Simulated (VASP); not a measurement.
# CdSnO2 (P4/mmm) in VASP: notebook, part 2 of 2

VASP 6.6.1.

### 4 Single point, PBE

This run uses another cell than the first one, of 14.37 Å³/atom.

The input, INCAR:

```
  PREC = Accurate
  ENCUT = 520
  EDIFF = 1E-6
  ISMEAR = 0
  SIGMA = 0.1
  LREAL = False
  LASPH = True
  NELM = 100
  ALGO = Normal
  ISIF = 2
  LWAVE = False
  LCHARG = False
  GGA = PE
  NBANDS = 27
```

The input, KPOINTS:

```
regular mesh
0
Gamma
  4 4 6
```

The input, POSCAR:

```
CdSnO2
1.0
    4.6040922800      0.0000000000      0.0000000000
    0.0000000000      4.6040922800      0.0000000000
    0.0000000000      0.0000000000      2.7122839900
Cd Sn O
1 1 2
Direct
    0.5000000000      0.5000000000      0.5000000000
    0.0000000000      0.0000000000      0.0000000000
    0.5000000000      0.0000000000      0.0000000000
    0.0000000000      0.5000000000      0.0000000000
```

Potentials or basis: VASP PAW PBE potentials, release 64 (Cd, Sn_d, O).

On the command line:

```
$ cat potpaw_PBE.64/Cd/POTCAR potpaw_PBE.64/Sn_d/POTCAR potpaw_PBE.64/O/POTCAR > POTCAR
$ mpirun -np 1 vasp_std > vasp.out
```

OUTCAR:

```text
PREC = Accurate
   ENCUT = 520
   EDIFF = 1E-6
   ISMEAR = 0
   LREAL = False
   LASPH = True
   NELM = 100
   ISIF = 2
   GGA = PE

 ion  position               nearest neighbor table
   1  0.500  0.500  0.500-   3 2.67   4 2.67   3 2.67   4 2.67   3 2.67   3 2.67   4 2.67   4 2.67
                             2 3.53   2 3.53   2 3.53   2 3.53   2 3.53   2 3.53   2 3.53   2 3.53
   2  0.000  0.000  0.000-   3 2.30   4 2.30   4 2.30   3 2.30   1 3.53   1 3.53   1 3.53   1 3.53
                             1 3.53   1 3.53   1 3.53   1 3.53
   3  0.500  0.000  0.000-   2 2.30   2 2.30   1 2.67   1 2.67   1 2.67   1 2.67
   4  0.000  0.500  0.000-   2 2.30   2 2.30   1 2.67   1 2.67   1 2.67   1 2.67

  LATTYP: Found a simple tetragonal cell.
 ALAT       =     4.6040922800
 C/A-ratio  =     0.5891028731

  Lattice vectors:

 A1 = (   4.6040922800,   0.0000000000,   0.0000000000)
 A2 = (   0.0000000000,   4.6040922800,   0.0000000000)
 A3 = (   0.0000000000,   0.0000000000,   2.7122839900)

Analysis of symmetry for initial positions (statically):
=====================================================================
 Subroutine PRICEL returns:
 Original cell was already a primitive cell.

 Routine SETGRP: Setting up the symmetry group for a
 simple tetragonal supercell.

 Subroutine GETGRP returns: Found 16 space group operations
 (whereof 16 operations were pure point group operations)
 out of a pool of 16 trial point group operations.

The static configuration has the point symmetry D_4h.

Analysis of symmetry for dynamics (positions and initial velocities):
=====================================================================
 Subroutine PRICEL returns:
 Original cell was already a primitive cell.

 Routine SETGRP: Setting up the symmetry group for a
 simple tetragonal supercell.

 Subroutine GETGRP returns: Found 16 space group operations
 (whereof 16 operations were pure point group operations)
 out of a pool of 16 trial point group operations.

The dynamic configuration has the point symmetry D_4h.

 Subroutine INISYM returns: Found 16 space group operations
 (whereof 16 operations are pure point group operations),
 and found     1 'primitive' translations

----------------------------------------------------------------------------------------

                                     Primitive cell

  volume of cell :      57.4941

  direct lattice vectors                    reciprocal lattice vectors
     4.604092280  0.000000000  0.000000000     0.217198079  0.000000000  0.000000000
     0.000000000  4.604092280  0.000000000     0.000000000  0.217198079  0.000000000
     0.000000000  0.000000000  2.712283990     0.000000000  0.000000000  0.368692955

  length of vectors
     4.604092280  4.604092280  2.712283990     0.217198079  0.217198079  0.368692955

  position of ions in fractional coordinates (direct lattice)
     0.500000000  0.500000000  0.500000000
     0.000000000  0.000000000  0.000000000
     0.500000000  0.000000000  0.000000000
     0.000000000  0.500000000  0.000000000

  ion indices of the primitive-cell ions
[... 23 lines left out ...]

  Shift w.r.t. Gamma in fractional coordinates (k-lattice)
     0.000000000  0.000000000  0.000000000

 Subroutine IBZKPT returns following result:
 ===========================================

 Found     24 irreducible k-points:

 Following reciprocal coordinates:
            Coordinates               Weight
  0.000000  0.000000  0.000000      1.000000
  0.250000  0.000000  0.000000      4.000000
  0.500000  0.000000  0.000000      2.000000
  0.250000  0.250000  0.000000      4.000000
  0.500000  0.250000  0.000000      4.000000
  0.500000  0.500000  0.000000      1.000000
[... 16 lines left out ...]
  0.500000  0.250000  0.500000      4.000000
  0.500000  0.500000  0.500000      1.000000
   k-points           NKPTS =     24   k-points in BZ     NKDIM =     24   number of bands    NBANDS=     27
   number of dos      NEDOS =    301   number of ions     NIONS =      4
   total plane-waves  NPLWV =  25920
   dimension x,y,z NGX =    36 NGY =   36 NGZ =   20
   dimension x,y,z NGXF=    72 NGYF=   72 NGZF=   40
   ions per type =               1   1   2
   NGX,Y,Z   is equivalent  to a cutoff of  13.00, 13.00, 12.26 a.u.
   NGXF,Y,Z  is equivalent  to a cutoff of  26.00, 26.00, 24.52 a.u.
 SYSTEM =  unknown system
   PREC   = accura    normal or accurate (medium, high low for compatibility)
   ISTART =      0    job   : 0-new  1-cont  2-samecut
   ICHARG =      2    charge: 1-file 2-atom 10-const
   ISPIN  =      1    spin polarized calculation?
   LNONCOLLINEAR =      F non collinear calculations
   LSORBIT =      F    spin-orbit coupling
   LASPH  =      T    aspherical Exc in radial PAW
   ENCUT  =  520.0 eV  38.22 Ry    6.18 a.u.   8.56  8.56  5.04*2*pi/ulx,y,z
   NELM   =    100;   NELMIN=  2; NELMDL= -5     # of ELM steps
   EDIFF  = 0.1E-05   stopping-criterion for ELM
   LREAL  =      F    real-space projection
   EDIFFG = 0.1E-04   stopping-criterion for IOM
   NSW    =      0    number of steps for IOM
   IBRION =     -1    ionic relax: 0-MD 1-quasi-New 2-CG
   NFREE  =      0    steps in history (QN), initial steepest desc. (CG)
   ISIF   =      2    stress and relaxation
   ISYM   =      2    0-nonsym 1-usesym 2-fastsym
   POTIM  = 0.5000    time-step for ionic-motion
   TEBEG  =    0.0;   TEEND  =   0.0 temperature during run
   PSTRESS=    0.0 pullay stress
   NELECT =      38.0000    total number of electrons
   NUPDOWN=      -1.0000    fix difference up-down
   EMIN   =  10.00;   EMAX   =-10.00  energy-range for DOS
   EFERMI =   0.00;   METHOD = LEGACY
   ISMEAR =     0;   SIGMA  =   0.10  broadening in eV -4-tet -1-fermi 0-gaus
   EFERMI_NEDOS =   21; number of points for ismear=-14 and -15
   IALGO  =     38    algorithm
   IMIX   =      4    mixing-type and parameters
     AMIX     =   0.40;   BMIX     =  1.00
     AMIX_MAG =   1.60;   BMIX_MAG =  1.00
  volume/ion in A,a.u.               =      14.37        97.00
  Fermi-wavevector in a.u.,A,eV,Ry     =   1.426029  2.694804 27.668238  2.033558
  Thomas-Fermi vector in A             =   2.546350
   LORBIT       =      0    0 simple, 1 ext, 2 COOP (PROOUT), +10 PAW based schemes
   GGA     = PE    functional components
   LHFCALC =     F    Hartree Fock is set to
   AEXX    =    0.0000 exact exchange contribution
   IVDW    =     0    specifies the selected vdW correction
   LEPSILON=     F    determine dielectric tensor
   LRPA    =     F    only Hartree local field effects (RPA)
 non-spin polarized calculation
 Gauss-broadening in eV      SIGMA  =   0.10
  energy-cutoff  :      520.00
  volume of cell :       57.49
 maximum number of plane-waves:      1574
 NGX is ok and might be reduce to    36

 number of electron      37.9999998 magnetization

 Free energy of the ion-electron system (eV)
  ---------------------------------------------------
  ext. energy  EPLUGINS =         0.00000000
  ---------------------------------------------------
  free energy    TOTEN  =       -16.81728069 eV

  energy without entropy =      -16.81073428  energy(sigma->0) =      -16.81400748

 E-fermi :   5.3096     XC(G=0): -11.3727

 val. band max:        5.2984506030   @ k =   0.5000   0.2500   0.1667
 cond. band min:       5.3916226796   @ k =   0.0000   0.0000   0.5000
 fundamental gap:      0.0931720765
 Fermi energy:         5.3095565014

 k-point     1 :       0.0000    0.0000    0.0000
  band No.  band energies     occupation
      1     -16.0964      2.00000
      2     -15.8323      2.00000
      3     -15.6001      2.00000
      4     -15.3686      2.00000
      5     -15.3686      2.00000
      6     -12.5463      2.00000
[... 709 lines left out ...]
     26      13.5781      0.00000
     27      19.5987      0.00000

------------------------ aborting loop because EDIFF is reached ----------------------------------------

  FORCE on cell =-STRESS in cart. coord.  units (eV):
  Direction    XX          YY          ZZ          XY          YZ          ZX
  --------------------------------------------------------------------------------------
  -------------------------------------------------------------------------------------
  Total       -4.9376607     -4.9376607      9.2439211      0.0000000      0.0000000     -0.0000000
  in kB     -137.5968925   -137.5968925    257.5986678      0.0000000      0.0000000     -0.0000000
  external PRESSURE =      -5.8650390 kB  Pullay stress =       0.0000000 kB

 VOLUME and BASIS-vectors are now :
 -----------------------------------------------------------------------------
  energy-cutoff  :      520.00
  volume of cell :       57.49
      direct lattice vectors                 reciprocal lattice vectors
     4.604092280  0.000000000  0.000000000     0.217198079  0.000000000  0.000000000
     0.000000000  4.604092280  0.000000000     0.000000000  0.217198079  0.000000000
     0.000000000  0.000000000  2.712283990     0.000000000  0.000000000  0.368692955

 POSITION                                       TOTAL-FORCE (eV/Angst)
 -----------------------------------------------------------------------------------
      2.30205      2.30205      1.35614         0.000000      0.000000      0.000000
      0.00000      0.00000      0.00000         0.000000      0.000000      0.000000
      2.30205      0.00000      0.00000         0.000000      0.000000      0.000000
      0.00000      2.30205      0.00000         0.000000      0.000000      0.000000
 -----------------------------------------------------------------------------------
    total drift:                                0.000000      0.000000     -0.000000

  FREE ENERGIE OF THE ION-ELECTRON SYSTEM (eV)
  ---------------------------------------------------
  free  energy   TOTEN  =       -16.8172806901 eV

  energy  without entropy=      -16.8107342773  energy(sigma->0) =      -16.81400748
```

Wall time 28 s (1 thread of Intel Xeon Platinum 8259CL at 2.50GHz (Skylake/Cascade Lake), shared host); peak memory 0.18 GiB.

Results:

```yaml
Free_energy: -16.8173 eV
Pressure: -0.6 GPa
Band_gap_on_the_k_mesh: zero (bands 19 and 20 overlap by 1.13 eV)
```

Stress tensor (GPa, compression positive):
```
-13.76   0.00   0.00
  0.00 -13.76   0.00
  0.00   0.00  25.76
```

Levels at points of the mesh, in eV from the Fermi level:
```csv
k point,band 17,band 18,band 19,band 20,band 21,band 22
"(0.00, 0.00, 0.00)",-2.83,-1.65,-0.52,-0.19,5.77,5.77
"(0.50, 0.00, 0.00)",-0.45,-0.28,-0.25,1.32,3.76,5.64
"(0.50, 0.50, 0.00)",-0.18,-0.18,0.87,1.30,1.30,2.92
"(0.00, 0.00, 0.50)",-1.53,-1.53,-0.95,0.08,2.70,5.38
"(0.50, 0.00, 0.50)",-3.09,-1.65,-0.75,2.37,3.82,4.07
"(0.50, 0.50, 0.50)",-2.23,-1.78,-1.53,2.42,4.18,5.42
```

Caveat: the k points lie up to 0.39 Å⁻¹ apart, too coarse for converged energies and pressures of a metal; spin-orbit coupling is left out, which moves the levels of the heavy elements.

### 5 Single point, PBE

The input, INCAR:

```
SYSTEM = CdSnO2
ALGO     = Normal         ! electronic algorithm
EDIFF    = 1E-6           ! SCF threshold, eV
ENCUT    = 600            ! plane-wave cutoff, eV
GGA      = PE             ! functional
GGA_COMPAT= .FALSE.      
ISIF     = 2              ! what is computed and relaxed
ISMEAR   = 0              ! smearing method
LASPH    = .TRUE.         ! aspherical terms in the spheres
LCHARG   = .TRUE.         ! write CHGCAR
LELF     = .TRUE.         ! ELF
LREAL    = .FALSE.        ! projectors in reciprocal space
LVHAR    = .TRUE.       
LWAVE    = .FALSE.        ! write WAVECAR
NBANDS   = 27             ! bands
NELM     = 120            ! most SCF steps
PREC     = Accurate       ! precision mode
SIGMA    = 0.1            ! smearing width, eV
```

The input, KPOINTS:

```
k-points
0
G
  10 10 16
  0 0 0
```

The input, POSCAR:

```
CdSnO2
1.0
    4.3732987787      0.0000000000      0.0000000000
    0.0000000000      4.3732987787      0.0000000000
    0.0000000000      0.0000000000      3.0655775398
Cd Sn O
1 1 2
Direct
    0.5000000000      0.5000000000      0.5000000000
    0.0000000000      0.0000000000      0.0000000000
    0.5000000000      0.0000000000      0.0000000000
    0.0000000000      0.5000000000      0.0000000000
```

On the command line:

```
$ cat potpaw_PBE.64/Cd/POTCAR potpaw_PBE.64/Sn_d/POTCAR potpaw_PBE.64/O/POTCAR > POTCAR
$ mpirun -np 1 vasp_std > vasp.out
```

Wall time 4.9 min (1 thread of Intel Xeon 8481C, shared host); peak memory 0.46 GiB.

It converged, with:

| Item | Value |
| --- | --- |
| Free energy | -17.5735 eV |
| Pressure | 0.3 GPa |
| Band gap on the k mesh | zero (bands 19 and 20 overlap by 2.59 eV) |

Stress tensor (GPa, compression positive):
```
0.37 0.00 0.00
0.00 0.37 0.00
0.00 0.00 0.08
```

Levels at points of the mesh, in eV from the Fermi level:
| k point | band 16 | band 17 | band 18 | band 19 | band 20 | band 21 | band 22 | band 23 |
| --- | --- | --- | --- | --- | --- | --- | --- | --- |
| (0.00, 0.00, 0.00) | -3.32 | -3.32 | -2.59 | -1.89 | -1.39 | 5.87 | 5.87 | 9.42 |
| (0.50, 0.00, 0.00) | -3.98 | -2.07 | -2.01 | -0.31 | 0.91 | 5.07 | 5.64 | 6.26 |
| (0.50, 0.50, 0.00) | -2.05 | -1.84 | -1.84 | 1.20 | 1.52 | 1.52 | 2.61 | 7.88 |
| (0.00, 0.00, 0.50) | -3.00 | -2.41 | -2.41 | -1.75 | 0.66 | 2.63 | 3.97 | 4.76 |
| (0.50, 0.00, 0.50) | -4.31 | -4.09 | -2.56 | -0.40 | 2.09 | 2.28 | 4.22 | 6.17 |
| (0.50, 0.50, 0.50) | -4.27 | -2.56 | -2.23 | -1.88 | 0.55 | 4.11 | 5.79 | 5.99 |

Caveat: spin-orbit coupling is left out, which moves the levels of the heavy elements.

### 6 Summary

| task | cell | k mesh | cutoff (eV) | gap on the mesh (eV) | pressure (GPa) |
| --- | --- | --- | --- | --- | --- |
| single point | a = 4.373, b = 4.373, c = 3.066 Å, 4 atoms | 10 × 10 × 16 | 520 | none | 0.4 |
| relaxation of cell and atoms | relaxed from a = 4.604, b = 4.604, c = 2.712 Å, 4 atoms | 10 × 10 × 16 | 600 | none | 0.0 |
| single point | a = 4.604, b = 4.604, c = 2.712 Å, 4 atoms | 4 × 4 × 6 | 520 | none | -0.6 |
| single point | a = 4.373, b = 4.373, c = 3.066 Å, 4 atoms | 10 × 10 × 16 | 600 | none | 0.3 |

Alike in all rows: level PBE; potentials or basis VASP PAW PBE potentials, release 64 (Cd, Sn_d, O); no spin polarisation; smearing gaussian 0.1 eV.

Caveats: some runs use coarse meshes; spin-orbit coupling is left out, which moves the levels of the heavy elements.

Total energies depend on the potentials used, so only differences within one code and one set of settings carry meaning.

The gap in the log of VASP goes by the Fermi energy; the results here count the filled bands.